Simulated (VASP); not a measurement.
# KI (Cmcm) in VASP: settings compared

KI is run at these levels: PBE, r2SCAN; tasks: single point.

Program: VASP 6.6.1. These are calculated values, not measurements. Logs are shortened: lines on timing, memory, paths and dates and some standing lists are left out, and cuts for length are marked.

## (1) The cell of the first run

The structure is orthorhombic, space group Cmcm (No. 63). The conventional cell has a = 5.805 Å, b = 10.461 Å, c = 7.039 Å, α = 90.00°, β = 90.00°, γ = 90.00°. K (site symmetry m2m) has 5 I at 3.42 to 3.52 Å within 4.5 Å. I (site symmetry m2m) has 5 K at 3.42 to 3.52 Å within 4.5 Å.

## (2) Single point, PBE (uniaxial x strain -3.9%)

The input, INCAR:

```
SYSTEM = KI
ALGO = Normal
EDIFF = 1E-7
ENCUT = 520
GGA = PE
ISIF = 2
ISMEAR = -1
LASPH = .TRUE.
LCHARG = .FALSE.
LREAL = .FALSE.
LWAVE = .FALSE.
NBANDS = 24
NELM = 60
PREC = Accurate
SIGMA = 0.02
```

The input, KPOINTS:

```
k-points
0
G
  6 6 4
  0 0 0
```

The input, POSCAR:

```
KI
1.0
    5.8051200980      0.0000000000      0.0000000000
   -2.9025600490      5.2303178079      0.0000000000
    0.0000000000      0.0000000000      7.0391247712
K I
2 2
Direct
    0.3361449467      0.6722898935     -0.0625000000
    0.6638550533      0.3277101065      0.4375000000
    0.3368607010      0.6737214021      0.4375000000
    0.6631392990      0.3262785979      0.9375000000
```

Potentials or basis: VASP PAW PBE potentials, release 64 (K_sv, I).

Started as:

```bash
$ cat potpaw_PBE.64/K_sv/POTCAR potpaw_PBE.64/I/POTCAR > POTCAR
$ mpirun -np 1 vasp_std > vasp.out
```

OUTCAR:

```text
SYSTEM = KI
   EDIFF = 1E-7
   ENCUT = 520
   GGA = PE
   ISIF = 2
   ISMEAR = -1
   LASPH = .TRUE.
   LREAL = .FALSE.
   NELM = 60
   PREC = Accurate

 ion  position               nearest neighbor table
   1  0.336  0.672  0.938-   4 3.42   4 3.42   4 3.42   3 3.52   3 3.52
   2  0.664  0.328  0.438-   3 3.42   3 3.42   3 3.42   4 3.52   4 3.52
   3  0.337  0.674  0.438-   2 3.42   2 3.42   2 3.42   1 3.52   1 3.52
   4  0.663  0.326  0.938-   1 3.42   1 3.42   1 3.42   2 3.52   2 3.52

  LATTYP: Found a base centered orthorhombic cell.
 ALAT       =     5.8051200980
 B/A-ratio  =     1.8019671323
 C/A-ratio  =     1.2125717733

  Lattice vectors:

 A1 = (   2.9025600490,  -5.2303178079,   0.0000000000)
 A2 = (   2.9025600490,   5.2303178079,   0.0000000000)
 A3 = (   0.0000000000,   0.0000000000,   7.0391247712)

Analysis of symmetry for initial positions (statically):
=====================================================================
 Subroutine PRICEL returns:
 Original cell was already a primitive cell.

 Routine SETGRP: Setting up the symmetry group for a
 base centered orthorhombic supercell.

 Subroutine GETGRP returns: Found  8 space group operations
 (whereof  2 operations were pure point group operations)
 out of a pool of  8 trial point group operations.

The static configuration has the point symmetry C_1h.
 The point group associated with its full space group is D_2h.

Analysis of symmetry for dynamics (positions and initial velocities):
=====================================================================
 Subroutine PRICEL returns:
 Original cell was already a primitive cell.

 Routine SETGRP: Setting up the symmetry group for a
 base centered orthorhombic supercell.

 Subroutine GETGRP returns: Found  8 space group operations
 (whereof  2 operations were pure point group operations)
 out of a pool of  8 trial point group operations.

The dynamic configuration has the point symmetry C_1h.
 The point group associated with its full space group is D_2h.

 Subroutine INISYM returns: Found  8 space group operations
 (whereof  2 operations are pure point group operations),
 and found     1 'primitive' translations

----------------------------------------------------------------------------------------

                                     Primitive cell

  volume of cell :     213.7263

  direct lattice vectors                    reciprocal lattice vectors
     5.805120098  0.000000000  0.000000000     0.172261725  0.095596485  0.000000000
    -2.902560049  5.230317808  0.000000000     0.000000000  0.191192971  0.000000000
     0.000000000  0.000000000  7.039124771     0.000000000  0.000000000  0.142063116

  length of vectors
     5.805120098  5.981728781  7.039124771     0.197009619  0.191192971  0.142063116

  position of ions in fractional coordinates (direct lattice)
     0.336144947  0.672289894  0.937500000
     0.663855053  0.327710106  0.437500000
     0.336860701  0.673721402  0.437500000
     0.663139299  0.326278598  0.937500000

  ion indices of the primitive-cell ions
   primitive index   ion index
                 1           1
                 2           2
                 3           3
                 4           4

----------------------------------------------------------------------------------------

 KPOINTS: k-points

Automatic generation of k-mesh.
 Grid dimensions read from file:
 generate k-points for:    6    6    4

 Generating k-lattice:

  Cartesian coordinates                     Fractional coordinates (reciprocal lattice)
     0.028710287  0.015932748  0.000000000     0.166666667  0.000000000  0.000000000
     0.000000000  0.031865495  0.000000000     0.000000000  0.166666667  0.000000000
     0.000000000  0.000000000  0.035515779     0.000000000  0.000000000  0.250000000

  Length of vectors
     0.032834936  0.031865495  0.035515779

  Shift w.r.t. Gamma in fractional coordinates (k-lattice)
     0.000000000  0.000000000  0.000000000

 Subroutine IBZKPT returns following result:
 ===========================================

 Found     39 irreducible k-points:

 Following reciprocal coordinates:
            Coordinates               Weight
  0.000000  0.000000  0.000000      1.000000
  0.166667  0.000000  0.000000      4.000000
  0.333333  0.000000  0.000000      4.000000
  0.500000  0.000000  0.000000      2.000000
  0.000000  0.166667  0.000000      2.000000
  0.166667  0.166667  0.000000      4.000000
[... 16 lines left out ...]
  0.000000  0.333333  0.250000      4.000000
  0.166667  0.333333  0.250000      8.000000
 [... further k-points ...]
   k-points           NKPTS =     39   k-points in BZ     NKDIM =     39   number of bands    NBANDS=     24
   number of dos      NEDOS =    301   number of ions     NIONS =      4
   total plane-waves  NPLWV = 124416
   dimension x,y,z NGX =    48 NGY =   48 NGZ =   54
   dimension x,y,z NGXF=    96 NGYF=   96 NGZF=  108
   ions per type =               2   2
   NGX,Y,Z   is equivalent  to a cutoff of  13.75, 13.34, 12.75 a.u.
   NGXF,Y,Z  is equivalent  to a cutoff of  27.49, 26.68, 25.51 a.u.
 SYSTEM =  KI
   PREC   = accura    normal or accurate (medium, high low for compatibility)
   ISTART =      0    job   : 0-new  1-cont  2-samecut
   ICHARG =      2    charge: 1-file 2-atom 10-const
   ISPIN  =      1    spin polarized calculation?
   LNONCOLLINEAR =      F non collinear calculations
   LSORBIT =      F    spin-orbit coupling
   LASPH  =      T    aspherical Exc in radial PAW
   ENCUT  =  520.0 eV  38.22 Ry    6.18 a.u.  10.79 11.12 13.09*2*pi/ulx,y,z
   NELM   =     60;   NELMIN=  2; NELMDL= -5     # of ELM steps
   EDIFF  = 0.1E-06   stopping-criterion for ELM
   LREAL  =      F    real-space projection
   EDIFFG = 0.1E-05   stopping-criterion for IOM
   NSW    =      0    number of steps for IOM
   IBRION =     -1    ionic relax: 0-MD 1-quasi-New 2-CG
   NFREE  =      0    steps in history (QN), initial steepest desc. (CG)
   ISIF   =      2    stress and relaxation
   ISYM   =      2    0-nonsym 1-usesym 2-fastsym
   POTIM  = 0.5000    time-step for ionic-motion
   TEBEG  =    0.0;   TEEND  =   0.0 temperature during run
   PSTRESS=    0.0 pullay stress
   NELECT =      32.0000    total number of electrons
   NUPDOWN=      -1.0000    fix difference up-down
   EMIN   =  10.00;   EMAX   =-10.00  energy-range for DOS
   EFERMI =   0.00;   METHOD = LEGACY
   ISMEAR =    -1;   SIGMA  =   0.02  broadening in eV -4-tet -1-fermi 0-gaus
   EFERMI_NEDOS =   21; number of points for ismear=-14 and -15
   IALGO  =     38    algorithm
   IMIX   =      4    mixing-type and parameters
     AMIX     =   0.40;   BMIX     =  1.00
     AMIX_MAG =   1.60;   BMIX_MAG =  1.00
  volume/ion in A,a.u.               =      53.43       360.57
  Fermi-wavevector in a.u.,A,eV,Ry     =   0.869305  1.642748 10.281803  0.755691
  Thomas-Fermi vector in A             =   1.988108
   LORBIT       =      0    0 simple, 1 ext, 2 COOP (PROOUT), +10 PAW based schemes
   GGA     = PE    functional components
   LHFCALC =     F    Hartree Fock is set to
   AEXX    =    0.0000 exact exchange contribution
   IVDW    =     0    specifies the selected vdW correction
   LEPSILON=     F    determine dielectric tensor
   LRPA    =     F    only Hartree local field effects (RPA)
 non-spin polarized calculation
  energy-cutoff  :      520.00
  volume of cell :      213.73
 maximum number of plane-waves:      5790
 NGX is ok and might be reduce to    48
   NGX = 21   NGY = 23   NGZ = 27

 number of electron      31.9999999 magnetization

 Free energy of the ion-electron system (eV)
  ---------------------------------------------------
  ext. energy  EPLUGINS =         0.00000000
  ---------------------------------------------------
  free energy    TOTEN  =       -10.93924747 eV

  energy without entropy =      -10.93924747  energy(sigma->0) =      -10.93924747

 E-fermi :  -0.8885     XC(G=0):  -6.2751

 val. band max:       -1.3035911283   @ k =   0.0000   0.0000   0.0000
 cond. band min:       2.5254888282   @ k =   0.0000   0.0000   0.0000
 fundamental gap:      3.8290799564
 Fermi energy:        -0.8885038647

 k-point     1 :       0.0000    0.0000    0.0000
  band No.  band energies     occupation
      1     -29.8753      2.00000
      2     -29.8726      2.00000
      3     -13.4004      2.00000
      4     -13.3956      2.00000
      5     -13.3931      2.00000
      6     -13.3798      2.00000
[... 16 lines left out ...]
     23       6.0523      0.00000
     24       6.8460      0.00000

 k-point     2 :       0.1667    0.0000    0.0000
  band No.  band energies     occupation
      1     -29.8751      2.00000
      2     -29.8727      2.00000
      3     -13.4092      2.00000
      4     -13.3976      2.00000
      5     -13.3967      2.00000
      6     -13.3936      2.00000
[... 16 lines left out ...]
     23       6.0730      0.00000
     24       6.2544      0.00000

 k-point     3 :       0.3333    0.0000    0.0000
  band No.  band energies     occupation
      1     -29.8745      2.00000
      2     -29.8730      2.00000
      3     -13.4368      2.00000
      4     -13.4262      2.00000
      5     -13.3978      2.00000
      6     -13.3906      2.00000
[... 16 lines left out ...]
     23       6.0647      0.00000
     24       6.4118      0.00000

 k-point     4 :       0.5000    0.0000    0.0000
  band No.  band energies     occupation
      1     -29.8742      2.00000
      2     -29.8733      2.00000
      3     -13.4504      2.00000
      4     -13.4408      2.00000
      5     -13.3992      2.00000
      6     -13.3851      2.00000
[... 16 lines left out ...]
     23       6.1939      0.00000
     24       6.7890      0.00000

 k-point     5 :       0.0000    0.1667    0.0000
  band No.  band energies     occupation
      1     -29.8751      2.00000
      2     -29.8727      2.00000
      3     -13.4079      2.00000
      4     -13.3976      2.00000
      5     -13.3969      2.00000
      6     -13.3931      2.00000
[... 16 lines left out ...]
     23       6.0479      0.00000
     24       6.2957      0.00000

 k-point     6 :       0.1667    0.1667    0.0000
  band No.  band energies     occupation
      1     -29.8747      2.00000
      2     -29.8729      2.00000
      3     -13.4286      2.00000
      4     -13.4184      2.00000
      5     -13.3989      2.00000
      6     -13.3927      2.00000
[... 16 lines left out ...]
     23       6.1304      0.00000
     24       6.2024      0.00000
[... 379 lines left out ...]
 k-point    21 :       0.5000    0.1667    0.2500
  band No.  band energies     occupation
      1     -29.8740      2.00000
      2     -29.8734      2.00000
      3     -13.4702      2.00000
      4     -13.4647      2.00000
      5     -13.3976      2.00000
      6     -13.3816      2.00000
[... 16 lines left out ...]
     23       6.1465      0.00000
     24       6.6900      0.00000

 k-point    22 :      -0.3333    0.1667    0.2500
  band No.  band energies     occupation
      1     -29.8744      2.00000
      2     -29.8732      2.00000
      3     -13.4505      2.00000
      4     -13.4407      2.00000
      5     -13.3942      2.00000
      6     -13.3805      2.00000
[... 16 lines left out ...]
     23       6.2222      0.00000
     24       6.6384      0.00000

 k-point    23 :       0.0000    0.3333    0.2500
  band No.  band energies     occupation
      1     -29.8743      2.00000
      2     -29.8732      2.00000
      3     -13.4596      2.00000
      4     -13.4503      2.00000
      5     -13.3966      2.00000
      6     -13.3828      2.00000
[... 16 lines left out ...]
     23       6.1373      0.00000
     24       6.4667      0.00000

 k-point    24 :       0.1667    0.3333    0.2500
  band No.  band energies     occupation
      1     -29.8741      2.00000
      2     -29.8734      2.00000
      3     -13.4715      2.00000
      4     -13.4662      2.00000
      5     -13.3989      2.00000
      6     -13.3835      2.00000
[... 16 lines left out ...]
     23       6.0124      0.00000
     24       6.6027      0.00000

 [... further k-points ...]

------------------------ aborting loop because EDIFF is reached ----------------------------------------

  FORCE on cell =-STRESS in cart. coord.  units (eV):
  Direction    XX          YY          ZZ          XY          YZ          ZX
  --------------------------------------------------------------------------------------
  -------------------------------------------------------------------------------------
  Total        0.9843745      1.0022085      0.6335462      0.0000000      0.0000000      0.0000000
  in kB        7.3792632      7.5129541      4.7493141      0.0000000      0.0000000      0.0000000
  external PRESSURE =       6.5471771 kB  Pullay stress =       0.0000000 kB

 VOLUME and BASIS-vectors are now :
 -----------------------------------------------------------------------------
  energy-cutoff  :      520.00
  volume of cell :      213.73
      direct lattice vectors                 reciprocal lattice vectors
     5.805120098  0.000000000  0.000000000     0.172261725  0.095596485  0.000000000
    -2.902560049  5.230317808  0.000000000     0.000000000  0.191192971  0.000000000
     0.000000000  0.000000000  7.039124771     0.000000000  0.000000000  0.142063116

 POSITION                                       TOTAL-FORCE (eV/Angst)
 -----------------------------------------------------------------------------------
     -0.00000      3.51629      6.59918         0.000000      0.001857      0.000000
      2.90256      1.71403      3.07962        -0.000000     -0.001857      0.000000
     -0.00000      3.52378      3.07962         0.000000      0.003407      0.000000
      2.90256      1.70654      6.59918        -0.000000     -0.003407      0.000000
 -----------------------------------------------------------------------------------
    total drift:                               -0.000000      0.000000      0.000019

  FREE ENERGIE OF THE ION-ELECTRON SYSTEM (eV)
  ---------------------------------------------------
  free  energy   TOTEN  =       -10.9392474716 eV

  energy  without entropy=      -10.9392474716  energy(sigma->0) =      -10.93924747
```

Wall time 2.8 min (1 thread of Intel Xeon Platinum 8488C (Sapphire Rapids), shared host); peak memory 0.43 GiB.

What came out:

- Free energy: -10.9392 eV
- Pressure: 0.7 GPa
- Largest force: 0.003 eV/Å
- Band gap on the k mesh: 3.83 eV

Forces in eV/Å, atoms in the order of the input:
```
K    0.000  0.002  0.000
K    0.000 -0.002  0.000
I    0.000  0.003  0.000
I    0.000 -0.003  0.000
```

Levels at points of the mesh, in eV from the valence-band top:
```csv
k point,band 14,band 15,band 16,band 17,band 18,band 19
"(0.00, 0.00, 0.00)",-0.33,-0.32,0.00,3.83,5.83,6.28
"(0.50, 0.00, 0.00)",-0.55,-0.32,-0.19,5.36,5.69,5.78
"(0.00, 0.50, 0.00)",-0.59,-0.34,-0.17,5.31,5.69,5.89
"(0.00, 0.00, 0.50)",-0.48,-0.45,-0.45,5.00,5.00,6.91
"(0.50, 0.00, 0.50)",-0.45,-0.30,-0.30,5.46,5.46,7.11
"(0.00, 0.50, 0.50)",-0.41,-0.29,-0.29,5.43,5.43,7.08
```

Caveat: the cell differs from its parent crystal (uniaxial x strain -3.9%); the structure was generated, so it needn't be the stable form of KI; spin-orbit coupling is left out, which moves the levels of the heavy elements. A k mesh can miss the band edges.

## (3) Single point, r2SCAN (uniaxial x strain -3.9%)

POSCAR is that of step 2.

The input, INCAR.step1:

```
  ALGO = Normal
  EDIFF = 1E-4
  ENCUT = 520
  GGA = PE
  ISMEAR = 0
  LASPH = T
  LCHARG = F
  LREAL = F
  LWAVE = T
  NBANDS = 24
  NELM = 60
  PREC = Accurate
  SIGMA = 0.01
```

The input, INCAR.step2:

```
  ALGO = Normal
  EDIFF = 1E-6
  ENCUT = 520
  ISIF = 2
  ISMEAR = 0
  ISTART = 1
  LASPH = T
  LCHARG = F
  LMIXTAU = T
  LREAL = F
  LWAVE = F
  METAGGA = R2SCAN
  NBANDS = 24
  NELM = 60
  PREC = Accurate
  SIGMA = 0.01
```

The input, KPOINTS:

```
k-points
0
Gamma
  6 6 4
```

Potentials or basis: VASP PAW PBE potentials, release 64 (K_sv, I).

Started as:

```bash
$ cat potpaw_PBE.64/K_sv/POTCAR potpaw_PBE.64/I/POTCAR > POTCAR
$ cp INCAR.step1 INCAR
$ mpirun -np 1 vasp_std > vasp.out
$ cp INCAR.step2 INCAR
$ mpirun -np 1 vasp_std > vasp.out
```

Wall time 7.8 min (1 thread of Intel Xeon Platinum 8488C (Sapphire Rapids), shared host); peak memory 0.47 GiB.

Results (log left out):

```
Free energy            : -67.6890 eV
Pressure               : 0.4 GPa
Band gap on the k mesh : 4.38 eV
```

Forces on the atoms (eV/Å):
```
K    0.000  0.003  0.000
K    0.000 -0.003  0.000
I    0.000  0.002  0.000
I    0.000 -0.002  0.000
```

Stress tensor (GPa, compression positive):
```
0.50 0.00 0.00
0.00 0.52 0.00
0.00 0.00 0.12
```

Levels at points of the mesh, in eV from the valence-band top:
```csv
k point,band 13,band 14,band 15,band 16,band 17,band 18,band 19,band 20
"(0.00, 0.00, 0.00)",-0.56,-0.33,-0.32,0.00,4.38,6.52,6.86,7.03
"(0.50, 0.00, 0.00)",-0.61,-0.54,-0.33,-0.20,5.80,6.23,6.32,6.40
"(0.00, 0.50, 0.00)",-0.60,-0.57,-0.34,-0.18,5.74,6.35,6.39,6.47
"(0.00, 0.00, 0.50)",-0.48,-0.48,-0.45,-0.45,5.54,5.54,7.48,7.48
"(0.50, 0.00, 0.50)",-0.45,-0.45,-0.30,-0.30,5.92,5.92,7.71,7.71
"(0.00, 0.50, 0.50)",-0.42,-0.42,-0.29,-0.29,5.89,5.89,7.73,7.73
```

Caveat: the cell differs from its parent crystal (uniaxial x strain -3.9%); the structure was generated, so it needn't be the stable form of KI; the PAW data sets were made with another functional, which shifts forces and pressure a little; spin-orbit coupling is left out, which moves the levels of the heavy elements.
